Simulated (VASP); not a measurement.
# TeO (P4mm) in VASP: single point with PBE

Aim: the single point of TeO with PBE.

All numbers are computed with VASP 6.6.1; they aren't measurements. Logs are shortened: lines on timing, memory, paths and dates and some standing lists are left out, and cuts for length are marked.

### 1 The cell of the first run

The structure is tetragonal, space group P4mm (No. 99). Conventional cell: a = 3.544 Å, b = 3.544 Å, c = 6.859 Å, α = 90.00°, β = 90.00°, γ = 90.00°. Within 5.4 Å of Te (site symmetry 4mm) lie 16 Te at 3.54 to 5.01 Å and 24 O at 3.67 to 5.38 Å. Within 2.6 Å of Te (site symmetry 4mm) lie 4 O at 1.99 Å. Within 2.6 Å of O (site symmetry 2mm) lie 2 Te at 1.99 Å and 4 O at 2.51 Å.

The cell was generated, and may not be a known phase.

### 2 Single point, PBE

Input file INCAR:

```
ALGO = Normal ; EDIFF = 1E-6
ENCUT = 600 ; GGA = PE
GGA_COMPAT = False ; ISIF = 2
ISMEAR = 0 ; LASPH = True
LCHARG = False ; LREAL = False
LWAVE = False ; NBANDS = 20
NELM = 120 ; PREC = Accurate
SIGMA = 0.2
```

Input file KPOINTS:

```
k-points
0
Gamma
  5 5 3
```

Input file POSCAR:

```
TeO
1.0
    3.5440149825      0.0000000000      0.0000000000
    0.0000000000      3.5440149825      0.0000000000
    0.0000000000      0.0000000000      6.8588928074
Te O
2 2
Direct
    0.0000000000      0.0000000000      1.0066028149
    0.5000000000      0.5000000000      0.4060968065
    0.5000000000      0.0000000000      0.5378620243
    0.0000000000      0.5000000000      0.5378620243
```

Potentials or basis: VASP PAW PBE potentials, release 64 (Te, O).

Command:

```bash
$ cat potpaw_PBE.64/Te/POTCAR potpaw_PBE.64/O/POTCAR > POTCAR
$ mpirun -np 1 vasp_std > vasp.out
```

OUTCAR:

```text
EDIFF = 1E-6
   ENCUT = 600
   GGA = PE
   ISIF = 2
   ISMEAR = 0
   LASPH = True
   LREAL = False
   NELM = 120
   PREC = Accurate

 ion  position               nearest neighbor table
   1  0.000  0.000  0.007-
   2  0.500  0.500  0.406-   3 1.99   4 1.99   3 1.99   4 1.99
   3  0.500  0.000  0.538-   2 1.99   2 1.99
   4  0.000  0.500  0.538-   2 1.99   2 1.99

  LATTYP: Found a simple tetragonal cell.
 ALAT       =     3.5440149825
 C/A-ratio  =     1.9353453192

  Lattice vectors:

 A1 = (   3.5440149825,   0.0000000000,   0.0000000000)
 A2 = (   0.0000000000,   3.5440149825,   0.0000000000)
 A3 = (   0.0000000000,   0.0000000000,   6.8588928074)

Analysis of symmetry for initial positions (statically):
=====================================================================
 Subroutine PRICEL returns:
 Original cell was already a primitive cell.

 Routine SETGRP: Setting up the symmetry group for a
 simple tetragonal supercell.

 Subroutine GETGRP returns: Found  8 space group operations
 (whereof  8 operations were pure point group operations)
 out of a pool of 16 trial point group operations.

The static configuration has the point symmetry C_4v.

Analysis of symmetry for dynamics (positions and initial velocities):
=====================================================================
 Subroutine PRICEL returns:
 Original cell was already a primitive cell.

 Routine SETGRP: Setting up the symmetry group for a
 simple tetragonal supercell.

 Subroutine GETGRP returns: Found  8 space group operations
 (whereof  8 operations were pure point group operations)
 out of a pool of 16 trial point group operations.

The dynamic configuration has the point symmetry C_4v.

 Subroutine INISYM returns: Found  8 space group operations
 (whereof  8 operations are pure point group operations),
 and found     1 'primitive' translations

----------------------------------------------------------------------------------------

                                     Primitive cell

  volume of cell :      86.1480

  direct lattice vectors                    reciprocal lattice vectors
     3.544014982  0.000000000  0.000000000     0.282165850  0.000000000  0.000000000
     0.000000000  3.544014982  0.000000000     0.000000000  0.282165850  0.000000000
     0.000000000  0.000000000  6.858892807     0.000000000  0.000000000  0.145796126

  length of vectors
     3.544014982  3.544014982  6.858892807     0.282165850  0.282165850  0.145796126

  position of ions in fractional coordinates (direct lattice)
     0.000000000  0.000000000  0.006602815
     0.500000000  0.500000000  0.406096807
     0.500000000  0.000000000  0.537862024
     0.000000000  0.500000000  0.537862024

  ion indices of the primitive-cell ions
   primitive index   ion index
                 1           1
                 2           2
                 3           3
                 4           4

----------------------------------------------------------------------------------------

 KPOINTS: k-points

Automatic generation of k-mesh.
 Grid dimensions read from file:
 generate k-points for:    5    5    3

 Generating k-lattice:

  Cartesian coordinates                     Fractional coordinates (reciprocal lattice)
     0.056433170  0.000000000  0.000000000     0.200000000  0.000000000  0.000000000
     0.000000000  0.056433170  0.000000000     0.000000000  0.200000000  0.000000000
     0.000000000  0.000000000  0.048598709     0.000000000  0.000000000  0.333333333

  Length of vectors
     0.056433170  0.056433170  0.048598709

  Shift w.r.t. Gamma in fractional coordinates (k-lattice)
     0.000000000  0.000000000  0.000000000

 Subroutine IBZKPT returns following result:
 ===========================================

 Found     12 irreducible k-points:

 Following reciprocal coordinates:
            Coordinates               Weight
  0.000000  0.000000  0.000000      1.000000
  0.200000  0.000000  0.000000      4.000000
  0.400000  0.000000  0.000000      4.000000
  0.200000  0.200000  0.000000      4.000000
  0.400000  0.200000  0.000000      8.000000
  0.400000  0.400000  0.000000      4.000000
  0.000000  0.000000  0.333333      2.000000
  0.200000  0.000000  0.333333      8.000000
  0.400000  0.000000  0.333333      8.000000
  0.200000  0.200000  0.333333      8.000000
  0.400000  0.200000  0.333333     16.000000
  0.400000  0.400000  0.333333      8.000000
   k-points           NKPTS =     12   k-points in BZ     NKDIM =     12   number of bands    NBANDS=     20
   number of dos      NEDOS =    301   number of ions     NIONS =      4
   total plane-waves  NPLWV =  43904
   dimension x,y,z NGX =    28 NGY =   28 NGZ =   56
   dimension x,y,z NGXF=    56 NGYF=   56 NGZF=  112
   ions per type =               2   2
   NGX,Y,Z   is equivalent  to a cutoff of  13.13, 13.13, 13.57 a.u.
   NGXF,Y,Z  is equivalent  to a cutoff of  26.27, 26.27, 27.15 a.u.
 SYSTEM =  unknown system
   PREC   = accura    normal or accurate (medium, high low for compatibility)
   ISTART =      0    job   : 0-new  1-cont  2-samecut
   ICHARG =      2    charge: 1-file 2-atom 10-const
   ISPIN  =      1    spin polarized calculation?
   LNONCOLLINEAR =      F non collinear calculations
   LSORBIT =      F    spin-orbit coupling
   LASPH  =      T    aspherical Exc in radial PAW
   ENCUT  =  600.0 eV  44.10 Ry    6.64 a.u.   7.08  7.08 13.70*2*pi/ulx,y,z
   NELM   =    120;   NELMIN=  2; NELMDL= -5     # of ELM steps
   EDIFF  = 0.1E-05   stopping-criterion for ELM
   LREAL  =      F    real-space projection
   EDIFFG = 0.1E-04   stopping-criterion for IOM
   NSW    =      0    number of steps for IOM
   IBRION =     -1    ionic relax: 0-MD 1-quasi-New 2-CG
   NFREE  =      0    steps in history (QN), initial steepest desc. (CG)
   ISIF   =      2    stress and relaxation
   ISYM   =      2    0-nonsym 1-usesym 2-fastsym
   POTIM  = 0.5000    time-step for ionic-motion
   TEBEG  =    0.0;   TEEND  =   0.0 temperature during run
   PSTRESS=    0.0 pullay stress
   NELECT =      24.0000    total number of electrons
   NUPDOWN=      -1.0000    fix difference up-down
   EMIN   =  10.00;   EMAX   =-10.00  energy-range for DOS
   EFERMI =   0.00;   METHOD = LEGACY
   ISMEAR =     0;   SIGMA  =   0.20  broadening in eV -4-tet -1-fermi 0-gaus
   EFERMI_NEDOS =   21; number of points for ismear=-14 and -15
   IALGO  =     38    algorithm
   IMIX   =      4    mixing-type and parameters
     AMIX     =   0.40;   BMIX     =  1.00
     AMIX_MAG =   1.60;   BMIX_MAG =  1.00
  volume/ion in A,a.u.               =      21.54       145.34
  Fermi-wavevector in a.u.,A,eV,Ry     =   1.069211  2.020516 15.554355  1.143213
  Thomas-Fermi vector in A             =   2.204884
   LORBIT       =      0    0 simple, 1 ext, 2 COOP (PROOUT), +10 PAW based schemes
   GGA     = PE    functional components
   LHFCALC =     F    Hartree Fock is set to
   AEXX    =    0.0000 exact exchange contribution
   IVDW    =     0    specifies the selected vdW correction
   LEPSILON=     F    determine dielectric tensor
   LRPA    =     F    only Hartree local field effects (RPA)
 non-spin polarized calculation
 Gauss-broadening in eV      SIGMA  =   0.20
  energy-cutoff  :      600.00
  volume of cell :       86.15
 maximum number of plane-waves:      2896
   NGX = 15   NGY = 15   NGZ = 27

 number of electron      24.0000009 magnetization

 Free energy of the ion-electron system (eV)
  ---------------------------------------------------
  ext. energy  EPLUGINS =         0.00000000
  ---------------------------------------------------
  free energy    TOTEN  =       -17.21068951 eV

  energy without entropy =      -17.12619396  energy(sigma->0) =      -17.16844173

 E-fermi :   4.2284     XC(G=0):  -9.2203

 val. band max:        4.2217735625   @ k =   0.2000   0.0000   0.3333
 cond. band min:       4.2569186519   @ k =   0.4000   0.4000   0.3333
 fundamental gap:      0.0351450893
 Fermi energy:         4.2284304264

 k-point     1 :       0.0000    0.0000    0.0000
  band No.  band energies     occupation
      1     -16.2643      2.00000
      2     -12.6209      2.00000
      3      -6.8480      2.00000
      4      -4.7346      2.00000
      5      -2.4919      2.00000
      6      -2.4919      2.00000
[... 12 lines left out ...]
     19      12.1631      0.00000
     20      15.4121      0.00000

 k-point     2 :       0.2000    0.0000    0.0000
  band No.  band energies     occupation
      1     -15.9708      2.00000
      2     -12.9677      2.00000
      3      -6.5570      2.00000
      4      -5.1359      2.00000
      5      -2.3102      2.00000
      6      -2.2681      2.00000
[... 12 lines left out ...]
     19      13.7098      0.00000
     20      14.1860      0.00000

 k-point     3 :       0.4000    0.0000    0.0000
  band No.  band energies     occupation
      1     -15.2019      2.00000
      2     -13.8462      2.00000
      3      -5.9788      2.00000
      4      -5.6781      2.00000
      5      -1.9677      2.00000
      6      -1.3337      2.00000
[... 12 lines left out ...]
     19      14.2246      0.00000
     20      14.6777      0.00000

 k-point     4 :       0.2000    0.2000    0.0000
  band No.  band energies     occupation
      1     -15.6877      2.00000
      2     -13.1868      2.00000
      3      -6.3650      2.00000
      4      -5.8278      2.00000
      5      -2.4987      2.00000
      6      -1.1824      2.00000
[... 153 lines left out ...]
 k-point    11 :       0.4000    0.2000    0.3333
  band No.  band energies     occupation
      1     -14.9517      2.00000
      2     -13.8429      2.00000
      3      -6.9735      2.00000
      4      -5.5791      2.00000
      5      -1.8689      2.00000
      6      -0.2838      2.00000
[... 12 lines left out ...]
     19      13.0575      0.00000
     20      15.0978      0.00000

 k-point    12 :       0.4000    0.4000    0.3333
  band No.  band energies     occupation
      1     -14.3765      2.00000
      2     -13.9378      2.00000
      3      -8.4529      2.00000
      4      -5.0048      2.00000
      5      -1.0001      2.00000
      6      -0.1251      2.00000
[... 12 lines left out ...]
     19      13.3511      0.00000
     20      13.4770      0.00000

------------------------ aborting loop because EDIFF is reached ----------------------------------------

  FORCE on cell =-STRESS in cart. coord.  units (eV):
  Direction    XX          YY          ZZ          XY          YZ          ZX
  --------------------------------------------------------------------------------------
  -------------------------------------------------------------------------------------
  Total       -0.1819781     -0.1819781      0.3503254      0.0000000      0.0000000      0.0000000
  in kB       -3.3844233     -3.3844233      6.5153398      0.0000000      0.0000000      0.0000000
  external PRESSURE =      -0.0845023 kB  Pullay stress =       0.0000000 kB

 VOLUME and BASIS-vectors are now :
 -----------------------------------------------------------------------------
  energy-cutoff  :      600.00
  volume of cell :       86.15
      direct lattice vectors                 reciprocal lattice vectors
     3.544014982  0.000000000  0.000000000     0.282165850  0.000000000  0.000000000
     0.000000000  3.544014982  0.000000000     0.000000000  0.282165850  0.000000000
     0.000000000  0.000000000  6.858892807     0.000000000  0.000000000  0.145796126

 POSITION                                       TOTAL-FORCE (eV/Angst)
 -----------------------------------------------------------------------------------
      0.00000      0.00000      0.04529         0.000000     -0.000000      0.022712
      1.77201      1.77201      2.78537         0.000000     -0.000000      0.042065
      1.77201      0.00000      3.68914         0.000000     -0.000000     -0.032389
      0.00000      1.77201      3.68914        -0.000000      0.000000     -0.032389
 -----------------------------------------------------------------------------------
    total drift:                                0.000000     -0.000000     -0.000927

  FREE ENERGIE OF THE ION-ELECTRON SYSTEM (eV)
  ---------------------------------------------------
  free  energy   TOTEN  =       -17.2106895061 eV

  energy  without entropy=      -17.1261939572  energy(sigma->0) =      -17.16844173
```

It took 46 s on 1 thread of Intel Xeon (Emerald Rapids), shared host; peak memory 0.21 GiB.

Results:

```
Free energy            : -17.2107 eV
Pressure               : 0.0 GPa
Largest force          : 0.042 eV/Å
Band gap on the k mesh : zero (bands 12 and 13 overlap by 1.33 eV)
```

Forces on the atoms (eV/Å):
```
Te   0.000  0.000  0.023
Te   0.000  0.000  0.042
O    0.000  0.000 -0.032
O    0.000  0.000 -0.032
```

Stress tensor (GPa, compression positive):
```
-0.34  0.00  0.00
 0.00 -0.34  0.00
 0.00  0.00  0.65
```

Levels at points of the mesh, in eV from the Fermi level:
```tsv
k point	band 9	band 10	band 11	band 12	band 13	band 14	band 15	band 16
(0.00, 0.00, 0.00)	-1.49	-1.06	-1.06	1.36	1.36	1.55	4.97	4.97
```

Caveat: spin-orbit coupling is left out, which moves the levels of the heavy elements; this functional lacks dispersion, which binds layers or chains, so the pressure and a relaxed spacing across them are unreliable.

The gap in the log of VASP goes by the Fermi energy; the results here count the filled bands.